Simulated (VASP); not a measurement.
# MgO (Pm-3m) in VASP: settings compared

The runs below take MgO through single point, with PBE, LDA.

Program: VASP 6.6.1. These are calculated values, not measurements. Logs are shortened: lines on timing, memory, paths and dates and some standing lists are left out, and cuts for length are marked.

## 1. The cell of the first run

It takes space group Pm-3m (No. 221, cubic). Conventional cell: a = 2.623 Å, b = 2.623 Å, c = 2.623 Å, α = 90.00°, β = 90.00°, γ = 90.00°. Mg (site symmetry m-3m) has 8 O at 2.27 Å and 6 Mg at 2.62 Å within 3.0 Å. O (site symmetry m-3m) has 8 Mg at 2.27 Å and 6 O at 2.62 Å within 3.0 Å.

## 2. Single point, PBE

The input, INCAR:

```
PREC = Accurate
ENCUT = 840
EDIFF = 1E-6
ISMEAR = 0
SIGMA = 0.01
LREAL = False
LASPH = True
NELM = 120
ALGO = Normal
ISIF = 2
LWAVE = False
LCHARG = False
GGA = PE
NBANDS = 15
GGA_COMPAT = False
```

The input, KPOINTS:

```
Automatic mesh
0
Gamma
  2 2 2
```

The input, POSCAR:

```
MgO
1.0
    2.6233491285      0.0000000000      0.0000000000
    0.0000000000      2.6233491285      0.0000000000
    0.0000000000      0.0000000000      2.6233491285
Mg O
1 1
Direct
    0.0000000000      0.0000000000      0.0000000000
    0.5000000000      0.5000000000      0.5000000000
```

Potentials or basis: VASP PAW PBE potentials, release 64 (Mg_sv, O).

Command:

```sh
$ cat potpaw_PBE.64/Mg_sv/POTCAR potpaw_PBE.64/O/POTCAR > POTCAR
$ mpirun -np 1 vasp_std > vasp.out
```

OUTCAR:

```text
PREC = Accurate
   ENCUT = 840
   EDIFF = 1E-6
   ISMEAR = 0
   LREAL = False
   LASPH = True
   NELM = 120
   ISIF = 2
   GGA = PE

 ion  position               nearest neighbor table
   1  0.000  0.000  0.000-
   2  0.500  0.500  0.500-

  LATTYP: Found a simple cubic cell.
 ALAT       =     2.6233491285

  Lattice vectors:

 A1 = (   2.6233491285,   0.0000000000,   0.0000000000)
 A2 = (   0.0000000000,   2.6233491285,   0.0000000000)
 A3 = (   0.0000000000,   0.0000000000,   2.6233491285)

Analysis of symmetry for initial positions (statically):
=====================================================================
 Subroutine PRICEL returns:
 Original cell was already a primitive cell.

 Routine SETGRP: Setting up the symmetry group for a
 simple cubic supercell.

 Subroutine GETGRP returns: Found 48 space group operations
 (whereof 48 operations were pure point group operations)
 out of a pool of 48 trial point group operations.

The static configuration has the point symmetry O_h .

Analysis of symmetry for dynamics (positions and initial velocities):
=====================================================================
 Subroutine PRICEL returns:
 Original cell was already a primitive cell.

 Routine SETGRP: Setting up the symmetry group for a
 simple cubic supercell.

 Subroutine GETGRP returns: Found 48 space group operations
 (whereof 48 operations were pure point group operations)
 out of a pool of 48 trial point group operations.

The dynamic configuration has the point symmetry O_h .

 Subroutine INISYM returns: Found 48 space group operations
 (whereof 48 operations are pure point group operations),
 and found     1 'primitive' translations

----------------------------------------------------------------------------------------

                                     Primitive cell

  volume of cell :      18.0538

  direct lattice vectors                    reciprocal lattice vectors
     2.623349129  0.000000000  0.000000000     0.381192114  0.000000000  0.000000000
     0.000000000  2.623349129  0.000000000     0.000000000  0.381192114  0.000000000
     0.000000000  0.000000000  2.623349129     0.000000000  0.000000000  0.381192114

  length of vectors
     2.623349129  2.623349129  2.623349129     0.381192114  0.381192114  0.381192114

  position of ions in fractional coordinates (direct lattice)
     0.000000000  0.000000000  0.000000000
     0.500000000  0.500000000  0.500000000

  ion indices of the primitive-cell ions
   primitive index   ion index
                 1           1
                 2           2

----------------------------------------------------------------------------------------

 KPOINTS: Automatic mesh

Automatic generation of k-mesh.
 Grid dimensions read from file:
 generate k-points for:    2    2    2

 Generating k-lattice:

  Cartesian coordinates                     Fractional coordinates (reciprocal lattice)
     0.190596057  0.000000000  0.000000000     0.500000000  0.000000000  0.000000000
     0.000000000  0.190596057  0.000000000     0.000000000  0.500000000  0.000000000
     0.000000000  0.000000000  0.190596057     0.000000000  0.000000000  0.500000000

  Length of vectors
     0.190596057  0.190596057  0.190596057

  Shift w.r.t. Gamma in fractional coordinates (k-lattice)
     0.000000000  0.000000000  0.000000000

 Subroutine IBZKPT returns following result:
 ===========================================

 Found      4 irreducible k-points:

 Following reciprocal coordinates:
            Coordinates               Weight
  0.000000  0.000000  0.000000      1.000000
  0.500000  0.000000  0.000000      3.000000
  0.500000  0.500000  0.000000      3.000000
  0.500000  0.500000  0.500000      1.000000
   k-points           NKPTS =      4   k-points in BZ     NKDIM =      4   number of bands    NBANDS=     15
   number of dos      NEDOS =    301   number of ions     NIONS =      2
   total plane-waves  NPLWV =  21952
   dimension x,y,z NGX =    28 NGY =   28 NGZ =   28
   dimension x,y,z NGXF=    56 NGYF=   56 NGZF=   56
   ions per type =               1   1
   NGX,Y,Z   is equivalent  to a cutoff of  17.74, 17.74, 17.74 a.u.
   NGXF,Y,Z  is equivalent  to a cutoff of  35.49, 35.49, 35.49 a.u.
 SYSTEM =  unknown system
   PREC   = accura    normal or accurate (medium, high low for compatibility)
   ISTART =      0    job   : 0-new  1-cont  2-samecut
   ICHARG =      2    charge: 1-file 2-atom 10-const
   ISPIN  =      1    spin polarized calculation?
   LNONCOLLINEAR =      F non collinear calculations
   LSORBIT =      F    spin-orbit coupling
   LASPH  =      T    aspherical Exc in radial PAW
   ENCUT  =  840.0 eV  61.74 Ry    7.86 a.u.   6.20  6.20  6.20*2*pi/ulx,y,z
   NELM   =    120;   NELMIN=  2; NELMDL= -5     # of ELM steps
   EDIFF  = 0.1E-05   stopping-criterion for ELM
   LREAL  =      F    real-space projection
   EDIFFG = 0.1E-04   stopping-criterion for IOM
   NSW    =      0    number of steps for IOM
   IBRION =     -1    ionic relax: 0-MD 1-quasi-New 2-CG
   NFREE  =      0    steps in history (QN), initial steepest desc. (CG)
   ISIF   =      2    stress and relaxation
   ISYM   =      2    0-nonsym 1-usesym 2-fastsym
   POTIM  = 0.5000    time-step for ionic-motion
   TEBEG  =    0.0;   TEEND  =   0.0 temperature during run
   PSTRESS=    0.0 pullay stress
   NELECT =      16.0000    total number of electrons
   NUPDOWN=      -1.0000    fix difference up-down
   EMIN   =  10.00;   EMAX   =-10.00  energy-range for DOS
   EFERMI =   0.00;   METHOD = LEGACY
   ISMEAR =     0;   SIGMA  =   0.01  broadening in eV -4-tet -1-fermi 0-gaus
   EFERMI_NEDOS =   21; number of points for ismear=-14 and -15
   IALGO  =     38    algorithm
   IMIX   =      4    mixing-type and parameters
     AMIX     =   0.40;   BMIX     =  1.00
     AMIX_MAG =   1.60;   BMIX_MAG =  1.00
  volume/ion in A,a.u.               =       9.03        60.92
  Fermi-wavevector in a.u.,A,eV,Ry     =   1.572505  2.971604 33.644110  2.472772
  Thomas-Fermi vector in A             =   2.673929
   LORBIT       =      0    0 simple, 1 ext, 2 COOP (PROOUT), +10 PAW based schemes
   GGA     = PE    functional components
   LHFCALC =     F    Hartree Fock is set to
   AEXX    =    0.0000 exact exchange contribution
   IVDW    =     0    specifies the selected vdW correction
   LEPSILON=     F    determine dielectric tensor
   LRPA    =     F    only Hartree local field effects (RPA)
 non-spin polarized calculation
 Gauss-broadening in eV      SIGMA  =   0.01
  energy-cutoff  :      840.00
  volume of cell :       18.05
 maximum number of plane-waves:      1021
 NGX is ok and might be reduce to    28

 number of electron      15.9999997 magnetization

 Free energy of the ion-electron system (eV)
  ---------------------------------------------------
  ext. energy  EPLUGINS =         0.00000000
  ---------------------------------------------------
  free energy    TOTEN  =        -8.98464963 eV

  energy without entropy =       -8.98464963  energy(sigma->0) =       -8.98464963

 E-fermi :   5.7983     XC(G=0): -11.5809

 val. band max:        5.6249593684   @ k =   0.5000   0.5000   0.0000
 cond. band min:       7.7617387899   @ k =   0.0000   0.0000   0.0000
 fundamental gap:      2.1367794216
 Fermi energy:         5.7982525432

 k-point     1 :       0.0000    0.0000    0.0000
  band No.  band energies     occupation
      1     -70.2645      2.00000
      2     -36.9546      2.00000
      3     -36.9546      2.00000
      4     -36.9546      2.00000
      5     -13.1198      2.00000
      6       4.5251      2.00000
      7       4.5251      2.00000
      8       4.5251      2.00000
      9       7.7617      0.00000
     10      15.4327      0.00000
     11      15.4327      0.00000
     12      25.5381      0.00000
     13      25.5381      0.00000
     14      25.5381      0.00000
     15      32.4999      0.00000

 k-point     2 :       0.5000    0.0000    0.0000
  band No.  band energies     occupation
      1     -70.2507      2.00000
      2     -37.0895      2.00000
      3     -36.9425      2.00000
      4     -36.9425      2.00000
      5     -11.7794      2.00000
      6      -1.3375      2.00000
      7       5.0120      2.00000
      8       5.0120      2.00000
      9      12.1943      0.00000
     10      14.9101      0.00000
     11      19.5094      0.00000
     12      22.5467      0.00000
     13      23.0793      0.00000
     14      23.0793      0.00000
     15      28.7720      0.00000

 k-point     3 :       0.5000    0.5000    0.0000
  band No.  band energies     occupation
      1     -70.2371      2.00000
      2     -37.0681      2.00000
      3     -37.0681      2.00000
      4     -36.9314      2.00000
      5     -10.8745      2.00000
      6       0.5951      2.00000
      7       0.5951      2.00000
      8       5.6250      2.00000
      9       9.8789      0.00000
     10      17.5425      0.00000
     11      17.5425      0.00000
     12      18.5224      0.00000
     13      24.3095      0.00000
     14      24.3095      0.00000
     15      30.0406      0.00000

 k-point     4 :       0.5000    0.5000    0.5000
  band No.  band energies     occupation
      1     -70.2239      2.00000
      2     -37.0503      2.00000
      3     -37.0503      2.00000
      4     -37.0503      2.00000
      5      -9.9681      2.00000
      6       1.7498      2.00000
      7       1.7498      2.00000
      8       1.7498      2.00000
      9      12.4380      0.00000
     10      12.4380      0.00000
     11      12.4380      0.00000
     12      21.3553      0.00000
     13      24.2621      0.00000
     14      24.2621      0.00000
     15      24.2621      0.00000

------------------------ aborting loop because EDIFF is reached ----------------------------------------

  FORCE on cell =-STRESS in cart. coord.  units (eV):
  Direction    XX          YY          ZZ          XY          YZ          ZX
  --------------------------------------------------------------------------------------
  -------------------------------------------------------------------------------------
  Total        1.4078475      1.4078475      1.4078475      0.0000000      0.0000000      0.0000000
  in kB      124.9389729    124.9389729    124.9389729      0.0000000      0.0000000      0.0000000
  external PRESSURE =     124.9389729 kB  Pullay stress =       0.0000000 kB

 VOLUME and BASIS-vectors are now :
 -----------------------------------------------------------------------------
  energy-cutoff  :      840.00
  volume of cell :       18.05
      direct lattice vectors                 reciprocal lattice vectors
     2.623349129  0.000000000  0.000000000     0.381192114  0.000000000  0.000000000
     0.000000000  2.623349129  0.000000000     0.000000000  0.381192114  0.000000000
     0.000000000  0.000000000  2.623349129     0.000000000  0.000000000  0.381192114

 POSITION                                       TOTAL-FORCE (eV/Angst)
 -----------------------------------------------------------------------------------
      0.00000      0.00000      0.00000         0.000000      0.000000      0.000000
      1.31167      1.31167      1.31167         0.000000      0.000000      0.000000
 -----------------------------------------------------------------------------------
    total drift:                                0.000000      0.000000      0.000000

  FREE ENERGIE OF THE ION-ELECTRON SYSTEM (eV)
  ---------------------------------------------------
  free  energy   TOTEN  =        -8.9846496264 eV

  energy  without entropy=       -8.9846496264  energy(sigma->0) =       -8.98464963
```

It took 3.2 s on 1 thread of AMD EPYC 7R13 (Zen 3), shared host; peak memory 0.12 GiB.

Results:

```yaml
Free_energy: -8.9846 eV
Pressure: 12.5 GPa
Band_gap_on_the_k_mesh: 2.14 eV (least direct gap 3.24 eV)
```

Caveat: the k points lie up to 1.20 Å⁻¹ apart; the structure was generated, so it needn't be the stable form of MgO. A k mesh can miss the band edges.

## 3. Single point, LDA

The input, INCAR:

```
SYSTEM = MgO
  ALGO = Normal
  EDIFF = 1E-6
  ENCUT = 840
  GGA = CA
  GGA_COMPAT = .False.
  ISIF = 2
  ISMEAR = 0
  LASPH = .True.
  LCHARG = .True.
  LELF = .True.
  LREAL = .False.
  LVHAR = .True.
  LWAVE = .False.
  NBANDS = 15
  NELM = 120
  PREC = Accurate
  SIGMA = 0.01
```

The input, KPOINTS:

```
k-points
0
Gamma
  6 6 6
  0 0 0
```

POSCAR is that of step 2.

Potentials or basis: VASP PAW LDA potentials, release 64 (Mg_sv, O).

Command:

```sh
$ cat potpaw_LDA.64/Mg_sv/POTCAR potpaw_LDA.64/O/POTCAR > POTCAR
$ mpirun -np 1 vasp_std > vasp.out
```

OUTCAR:

```text
SYSTEM = MgO
   EDIFF = 1E-6
   ENCUT = 840
   GGA = CA
   ISIF = 2
   ISMEAR = 0
   LASPH = .True.
   LREAL = .False.
   NELM = 120
   PREC = Accurate

 ion  position               nearest neighbor table
   1  0.000  0.000  0.000-
   2  0.500  0.500  0.500-

  LATTYP: Found a simple cubic cell.
 ALAT       =     2.6233491285

  Lattice vectors:

 A1 = (   2.6233491285,   0.0000000000,   0.0000000000)
[... 538 lines left out ...]
     15      23.2089      0.00000

------------------------ aborting loop because EDIFF is reached ----------------------------------------

  FORCE on cell =-STRESS in cart. coord.  units (eV):
  Direction    XX          YY          ZZ          XY          YZ          ZX
  --------------------------------------------------------------------------------------
  -------------------------------------------------------------------------------------
  Total       -0.4692215     -0.4692215     -0.4692215     -0.0000000      0.0000000     -0.0000000
  in kB      -41.6409077    -41.6409077    -41.6409077     -0.0000000      0.0000000     -0.0000000
  external PRESSURE =     -41.6409077 kB  Pullay stress =       0.0000000 kB

 VOLUME and BASIS-vectors are now :
 -----------------------------------------------------------------------------
  energy-cutoff  :      840.00
  volume of cell :       18.05
      direct lattice vectors                 reciprocal lattice vectors
     2.623349129  0.000000000  0.000000000     0.381192114  0.000000000  0.000000000
     0.000000000  2.623349129  0.000000000     0.000000000  0.381192114  0.000000000
     0.000000000  0.000000000  2.623349129     0.000000000  0.000000000  0.381192114

 POSITION                                       TOTAL-FORCE (eV/Angst)
 -----------------------------------------------------------------------------------
      0.00000      0.00000      0.00000         0.000000      0.000000      0.000000
      1.31167      1.31167      1.31167         0.000000      0.000000      0.000000
 -----------------------------------------------------------------------------------
    total drift:                                0.000000      0.000000      0.000000

  FREE ENERGIE OF THE ION-ELECTRON SYSTEM (eV)
  ---------------------------------------------------
  free  energy   TOTEN  =       -11.7237333470 eV

  energy  without entropy=      -11.7237333470  energy(sigma->0) =      -11.72373335
```

Wall time 8.8 s (1 thread of AMD EPYC 7R13 (Zen 3), shared host); peak memory 0.11 GiB.

What came out:

```yaml
Free_energy: -11.7237 eV
Pressure: -4.2 GPa
Band_gap_on_the_k_mesh: 2.59 eV (least direct gap 3.62 eV)
```

Caveat: the cell stands under tension; the structure was generated, so it needn't be the stable form of MgO.
